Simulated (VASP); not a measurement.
# P2C2O (P-3m1) in VASP: a series of runs

P2C2O is run at these levels: PBE+D3(BJ); tasks: single point.

Everything below comes from runs of VASP 6.6.1. Logs are shortened: lines on timing, memory, paths and dates and some standing lists are left out, and cuts for length are marked.

## Step 1: The cell of the first run

The structure is trigonal, space group P-3m1 (No. 164). Conventional cell: a = 2.874 Å, b = 2.874 Å, c = 7.144 Å, α = 90.00°, β = 90.00°, γ = 120.00°. Within 2.3 Å of P (site symmetry 3m) lie 3 C at 1.75 Å and 3 O at 2.28 Å. Within 2.3 Å of C (site symmetry 3m) lie 3 P at 1.75 Å. O (site symmetry -3m) has 6 P at 2.28 Å and 6 C at 2.69 Å and 6 O at 2.87 Å within 3.0 Å.

The cell was generated, and may not be a known phase.

## Step 2: Single point, PBE+D3(BJ), collinear spin, ferromagnetic start

The input, INCAR:

```
SYSTEM = P2C2O
PREC     = Accurate       ! precision mode
ENCUT    = 520            ! plane-wave cutoff, eV
EDIFF    = 1E-6           ! SCF threshold, eV
ISMEAR   = 0              ! smearing method
SIGMA    = 0.1            ! smearing width, eV
LREAL    = .FALSE.        ! projectors in reciprocal space
LASPH    = .TRUE.         ! aspherical terms in the spheres
NELM     = 150            ! most SCF steps
ALGO     = Normal         ! electronic algorithm
ISIF     = 2              ! what is computed and relaxed
LWAVE    = .FALSE.        ! write WAVECAR
LCHARG   = .FALSE.        ! write CHGCAR
ISPIN    = 2              ! spin polarisation
MAGMOM   = 0 0 1 1 1      ! initial moments
LORBIT   = 11             ! projections on sites
GGA      = PE             ! functional
IVDW     = 12             ! dispersion correction
NBANDS   = 24             ! bands
```

The input, KPOINTS:

```
Automatic mesh
0
G
  6 6 4
  0 0 0
```

The input, POSCAR:

```
P2C2O
1.0
    2.8737454069     -0.0000000023      0.0000000000
   -1.4368727014      2.4887365275      0.0000000000
    0.0000000000      0.0000000000      7.1439265406
P C O
2 2 1
Direct
    0.3333333333      0.6666666667      0.2186634173
    0.6666666667      0.3333333333      0.7813365827
    0.3333333333      0.6666666667      0.7040861119
    0.6666666667      0.3333333333      0.2959138881
    0.0000000000      0.0000000000      0.0000000000
```

Potentials or basis: VASP PAW PBE potentials, release 64 (P, C, O).

Launch:

```
> cat potpaw_PBE.64/P/POTCAR potpaw_PBE.64/C/POTCAR potpaw_PBE.64/O/POTCAR > POTCAR
> mpirun -np 1 vasp_std > vasp.out
```

OUTCAR:

```text
SYSTEM = P2C2O
   PREC = Accurate
   ENCUT = 520
   EDIFF = 1E-6
   ISMEAR = 0
   LREAL = .FALSE.
   LASPH = .TRUE.
   NELM = 150
   ISIF = 2
   ISPIN = 2
   LORBIT = 11
   GGA = PE
   IVDW = 12
 IVDW          = 12

 ion  position               nearest neighbor table
   1  0.333  0.667  0.219-   4 1.75   4 1.75   4 1.75   5 2.28   5 2.28   5 2.28
   2  0.667  0.333  0.781-   3 1.75   3 1.75   3 1.75   5 2.28   5 2.28   5 2.28
   3  0.333  0.667  0.704-   2 1.75   2 1.75   2 1.75
   4  0.667  0.333  0.296-   1 1.75   1 1.75   1 1.75
   5  0.000  0.000  0.000-   1 2.28   2 2.28   1 2.28   2 2.28   2 2.28   1 2.28

  LATTYP: Found a hexagonal cell.
 ALAT       =     2.8737454069
 C/A-ratio  =     2.4859288243

  Lattice vectors:

 A1 = (   2.8737454069,  -0.0000000023,   0.0000000000)
 A2 = (  -1.4368727014,   2.4887365275,   0.0000000000)
 A3 = (   0.0000000000,   0.0000000000,   7.1439265406)

Analysis of symmetry for initial positions (statically):
=====================================================================
 Subroutine PRICEL returns:
 Original cell was already a primitive cell.

 Routine SETGRP: Setting up the symmetry group for a
 hexagonal supercell.

 Subroutine GETGRP returns: Found 12 space group operations
 (whereof 12 operations were pure point group operations)
 out of a pool of 24 trial point group operations.

The static configuration has the point symmetry D_3d.

Analysis of symmetry for dynamics (positions and initial velocities):
=====================================================================
 Subroutine PRICEL returns:
 Original cell was already a primitive cell.

 Routine SETGRP: Setting up the symmetry group for a
 hexagonal supercell.

 Subroutine GETGRP returns: Found 12 space group operations
 (whereof 12 operations were pure point group operations)
 out of a pool of 24 trial point group operations.

The dynamic configuration has the point symmetry D_3d.

Analysis of structural, dynamic, and magnetic symmetry:
=====================================================================
 Subroutine PRICEL returns:
 Original cell was already a primitive cell.

 Routine SETGRP: Setting up the symmetry group for a
 hexagonal supercell.

 Subroutine GETGRP returns: Found 12 space group operations
 (whereof 12 operations were pure point group operations)
 out of a pool of 24 trial point group operations.

The overall configuration has the point symmetry D_3d.

 Subroutine INISYM returns: Found 12 space group operations
 (whereof 12 operations are pure point group operations),
 and found     1 'primitive' translations
[... 131 lines left out ...]
 spin polarized calculation
 Gauss-broadening in eV      SIGMA  =   0.10
  energy-cutoff  :      520.00
  volume of cell :       51.09
 maximum number of plane-waves:      1407
 NGX is ok and might be reduce to    24

 number of electron      23.9999995 magnetization       0.0029142

 Free energy of the ion-electron system (eV)
  ---------------------------------------------------
  ext. energy  EPLUGINS =         0.00000000
  ---------------------------------------------------
  free energy    TOTEN  =       -31.89386144 eV

  energy without entropy =      -31.88488339  energy(sigma->0) =      -31.88937242

 E-fermi :   7.1439     XC(G=0): -11.2474

 val. band max:        7.1230506964   @ k =   0.3333   0.1667   0.5000
 cond. band min:       7.1656088890   @ k =   0.0000   0.0000   0.0000
 fundamental gap:      0.0425581926
 Fermi energy:         7.1439457196

 spin component 1

 k-point     1 :       0.0000    0.0000    0.0000
  band No.  band energies     occupation
      1     -12.9807      1.00000
      2     -10.4002      1.00000
      3      -8.7428      1.00000
      4       0.2797      1.00000
      5       1.6957      1.00000
      6       4.5930      1.00000
[... 637 lines left out ...]
     23      20.0655      0.00000
     24      20.0655      0.00000
 Fermi energy:         7.1439457196

 spin component 2

 k-point     1 :       0.0000    0.0000    0.0000
  band No.  band energies     occupation
      1     -12.9802      1.00000
      2     -10.3996      1.00000
      3      -8.7420      1.00000
      4       0.2806      1.00000
      5       1.6974      1.00000
      6       4.5936      1.00000
[... 637 lines left out ...]
     23      20.0663      0.00000
     24      20.0663      0.00000

------------------------ aborting loop because EDIFF is reached ----------------------------------------

 Edisp (eV)   -1.41191

 E8    (eV) :    -0.4740

  FORCE on cell =-STRESS in cart. coord.  units (eV):
  Direction    XX          YY          ZZ          XY          YZ          ZX
  --------------------------------------------------------------------------------------
  -------------------------------------------------------------------------------------
  Total      -0.10286    -0.10286     0.01002    -0.00000    -0.00000    -0.00000
  in kB      -3.22556    -3.22556     0.31406    -0.00000    -0.00000    -0.00000
  external pressure =       -2.05 kB  Pullay stress =        0.00 kB

 VOLUME and BASIS-vectors are now :
 -----------------------------------------------------------------------------
  energy-cutoff  :      520.00
  volume of cell :       51.09
      direct lattice vectors                 reciprocal lattice vectors
     2.873745407 -0.000000002  0.000000000     0.347977938  0.200905156  0.000000000
    -1.436872701  2.488736527  0.000000000     0.000000000  0.401810312  0.000000000
     0.000000000  0.000000000  7.143926541     0.000000000  0.000000000  0.139979043

 POSITION                                       TOTAL-FORCE (eV/Angst)
 -----------------------------------------------------------------------------------
      0.00000      1.65916      1.56212         0.000000     -0.000000      0.018666
      1.43687      0.82958      5.58181        -0.000000      0.000000     -0.018666
      0.00000      1.65916      5.02994        -0.000000      0.000000      0.017369
      1.43687      0.82958      2.11399        -0.000000     -0.000000     -0.017369
      0.00000      0.00000      0.00000        -0.000000     -0.000000      0.000000
 -----------------------------------------------------------------------------------
    total drift:                                0.000000      0.000000      0.000000

  FREE ENERGIE OF THE ION-ELECTRON SYSTEM (eV)
  ---------------------------------------------------
  free  energy   TOTEN  =       -33.3057683417 eV

  energy  without entropy=      -33.2967902892  energy(sigma->0) =      -33.30127932

 total charge

# of ion       s       p       d       tot
------------------------------------------
    1        0.990   1.421   0.000   2.411
    2        0.990   1.421   0.000   2.411
    3        0.870   1.681   0.000   2.552
    4        0.870   1.681   0.000   2.552
    5        1.599   3.317   0.000   4.916
--------------------------------------------------
tot          5.320   9.522   0.000  14.842

 magnetization (x)

# of ion       s       p       d       tot
------------------------------------------
    1       -0.000  -0.000   0.000  -0.000
    2       -0.000  -0.000   0.000  -0.000
    3        0.000   0.001   0.000   0.001
    4        0.000   0.001   0.000   0.001
    5       -0.000   0.000   0.000   0.000
--------------------------------------------------
tot          0.000   0.001   0.000   0.001
```

stdout:

```text
POSCAR found type information on POSCAR P C O
 POSCAR found :  3 types and       5 ions
 scaLAPACK will be used
 LDA part: xc-table for (Slater+PW92), standard interpolation
 POSCAR, INCAR and KPOINTS ok, starting setup
 FFT: planning ... GRIDC
 FFT: planning ... GRID_SOFT
 FFT: planning ... GRID
 WAVECAR not read
 entering main loop
```

It took 32 s on 1 thread of Intel Xeon 6975P-C (Granite Rapids), shared host; peak memory 0.22 GiB.

Results:

```
Free energy                                           : -33.3058 eV
Pressure                                              : -0.2 GPa
Largest force                                         : 0.019 eV/Å
Band gap on the k mesh                                : zero (filled and empty bands overlap)
Net moment                                            : 0.00 μB per cell
Valence electrons inside the program's atomic spheres : P 2.41; C 2.55; O 4.92
Dispersion energy per atom                            : -0.282 eV
```

Forces on the atoms (eV/Å):
```
P    0.000  0.000  0.019
P    0.000  0.000 -0.019
C    0.000  0.000  0.017
C    0.000  0.000 -0.017
O    0.000  0.000  0.000
```

Stress tensor (GPa, compression positive):
```
-0.32  0.00  0.00
 0.00 -0.32  0.00
 0.00  0.00  0.03
```

Levels at points of the mesh, in eV from the Fermi level:
Spin up:
```
           k point  band 8  band 9  band 10  band 11  band 12  band 13  band 14  band 15  band 16  band 17
(0.00, 0.00, 0.00)   -2.47   -2.47    -2.02    -2.02     0.02     2.26     4.87     5.05     5.05     5.87
(0.50, 0.00, 0.00)   -4.74   -3.75    -2.01    -1.81    -0.58    -0.41     2.54     2.89     4.95     9.40
(0.00, 0.00, 0.50)   -2.50   -2.50    -2.02    -2.02    -1.30     3.38     4.66     4.99     4.99     5.95
(0.50, 0.00, 0.50)   -4.81   -3.95    -2.74    -1.98     0.08     0.09     2.39     3.20     4.41     9.11
```
Spin down:
```tsv
k point	band 10	band 11	band 12	band 13	band 14	band 15
(0.00, 0.00, 0.00)	-2.02	-2.02	0.02	2.26	4.87	5.05
(0.50, 0.00, 0.00)	-2.01	-1.81	-0.57	-0.41	2.54	2.89
(0.00, 0.00, 0.50)	-2.02	-2.02	-1.30	3.38	4.66	4.99
(0.50, 0.00, 0.50)	-2.74	-1.97	0.08	0.09	2.39	3.20
```

Caveat: the k points lie up to 0.42 Å⁻¹ apart; semilocal functionals underestimate gaps, and a narrow one can read as zero.

## Step 3: Single point, PBE+D3(BJ), collinear spin, ferromagnetic start

This run uses another cell than the first one, of 13.54 Å³/atom.

The input, INCAR:

```
SYSTEM = P2C2O
PREC = Accurate ; ENCUT = 520
EDIFF = 1E-7 ; ISMEAR = 0
SIGMA = 0.1 ; LREAL = .FALSE.
LASPH = .TRUE. ; NELM = 150
ALGO = Normal ; ISIF = 2
LWAVE = .FALSE. ; LCHARG = .TRUE.
ISPIN = 2 ; MAGMOM = 0 0 1 1 1
LORBIT = 11 ; GGA = PE
IVDW = 12 ; LELF = .TRUE.
LVHAR = .TRUE. ; NBANDS = 24
```

KPOINTS is that of step 2.

The input, POSCAR:

```
P2C2O
1.0
    3.6141718500      0.0000000000      0.0000000000
   -1.8070859200      3.1299646300      0.0000000000
    0.0000000000      0.0000000000      5.9835639000
P C O
2 2 1
Direct
    0.3333333300      0.6666666700      0.3764900000
    0.6666666700      0.3333333300      0.6235100000
    0.3333333300      0.6666666700      0.7462999800
    0.6666666700      0.3333333300      0.2537000200
    0.0000000000      0.0000000000      0.0000000000
```

Potentials or basis: VASP PAW PBE potentials, release 64 (P, C, O).

Launch:

```
> cat potpaw_PBE.64/P/POTCAR potpaw_PBE.64/C/POTCAR potpaw_PBE.64/O/POTCAR > POTCAR
> mpirun -np 1 vasp_std > vasp.out
```

It took 53 s on 1 thread of Intel Xeon 6975P-C (Granite Rapids), shared host; peak memory 0.24 GiB.

It converged, with:

- Free energy: -25.1038 eV
- Pressure: -15.7 GPa
- Largest force: 2.027 eV/Å
- Net moment: 1.29 μB per cell
- Site moments: P -0.01; C +0.05; O +1.02 μB
- Valence electrons inside the program's atomic spheres: P 2.28; C 2.08; O 4.67
- Dispersion energy per atom: -0.211 eV

Forces in eV/Å, atoms in the order of the input:
```
P    0.000  0.000 -2.027
P    0.000  0.000  2.027
C    0.000  0.000 -1.655
C    0.000  0.000  1.655
O    0.000  0.000  0.000
```

Stress tensor (GPa, compression positive):
```
-17.42   0.00   0.00
  0.00 -17.42   0.00
  0.00   0.00 -12.13
```

Levels at points of the mesh, in eV from the Fermi level:
Spin up:
```
           k point  band 9  band 10  band 11  band 12  band 13  band 14  band 15  band 16  band 17  band 18
(0.00, 0.00, 0.00)   -2.30    -2.30    -1.14    -1.14    -0.91     0.27     1.69     1.69     2.90     2.90
(0.50, 0.00, 0.00)   -2.34    -2.23    -2.08    -1.82    -0.92     2.41     2.56     3.72     3.86     5.88
(0.00, 0.00, 0.50)   -2.12    -1.81    -1.44    -1.44    -1.05    -0.33     1.50     1.50     3.25     3.25
(0.50, 0.00, 0.50)   -3.41    -2.88    -1.52    -1.07    -0.39     1.77     2.76     2.83     3.66     5.85
```
Spin down:
| k point | band 9 | band 10 | band 11 | band 12 | band 13 | band 14 | band 15 | band 16 |
| --- | --- | --- | --- | --- | --- | --- | --- | --- |
| (0.00, 0.00, 0.00) | -1.42 | -1.31 | -0.92 | -0.11 | -0.11 | 1.00 | 1.83 | 1.83 |
| (0.50, 0.00, 0.00) | -2.18 | -1.89 | -1.03 | -0.25 | 0.69 | 2.61 | 2.76 | 3.86 |
| (0.00, 0.00, 0.50) | -1.38 | -1.32 | -0.83 | -0.21 | -0.21 | 0.63 | 1.41 | 1.41 |
| (0.50, 0.00, 0.50) | -2.91 | -2.05 | -0.99 | 0.51 | 0.73 | 1.77 | 2.90 | 3.42 |

Caveat: the stress differs along the axes, from -17 to -12 GPa; forces of over 1 eV/Å act on the atoms, so gaps and moduli don't describe the material at rest.

The gap in the log of VASP goes by the Fermi energy; the results here count the filled bands.